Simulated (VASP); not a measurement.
Here is a VASP 6.6.1 calculation.

File INCAR:

```
PREC     = Accurate       # precision mode
ENCUT    = 520            # plane-wave cutoff, eV
EDIFF    = 1E-6           # SCF threshold, eV
ISMEAR   = 0              # smearing method
SIGMA    = 0.1            # smearing width, eV
LREAL    = False          # projectors in reciprocal space
LASPH    = True           # aspherical terms in the spheres
NELM     = 60             # most SCF steps
ALGO     = Normal         # electronic algorithm
ISIF     = 2              # what is computed and relaxed
LWAVE    = False          # write WAVECAR
LCHARG   = False          # write CHGCAR
GGA      = PE             # functional
NBANDS   = 26             # bands
```

File KPOINTS:

```
regular mesh
0
Gamma
  3 3 3
```

Contents of POSCAR:

```
K3Sr
1.0
    5.8295050000      0.3047800000      0.5587150000
   -0.3875800000      5.6302230000     -0.7119760000
    0.2537850000      1.2615270000      4.3640640000
K Sr
3 1
Direct
    0.8293955003      0.7354535159      0.0809340893
    0.3121270901      0.9419663906      0.5375018276
    0.3503690079      0.4901809374      0.1067417075
    0.8040509352      0.2401789099      0.5737281354
```

Potentials or basis: VASP PAW PBE potentials, release 64 (K_sv, Sr_sv).

The run is started by

```bash
$ cat potpaw_PBE.64/K_sv/POTCAR potpaw_PBE.64/Sr_sv/POTCAR > POTCAR
$ mpirun -np 1 vasp_std > vasp.out
```

(1) Estimate the largest force.

(2) Predict the pressure.

Results:

(1) 0.524 eV/Å.

(2) 8.7 GPa.

Caveat: the k points lie up to 0.47 Å⁻¹ apart.

Run time: the PBE single point behind this (4 atoms in its input) took 33 s of wall time on one MPI rank of Intel Xeon Platinum 8488C (Sapphire Rapids). The host was shared with other jobs, which can slow a run.
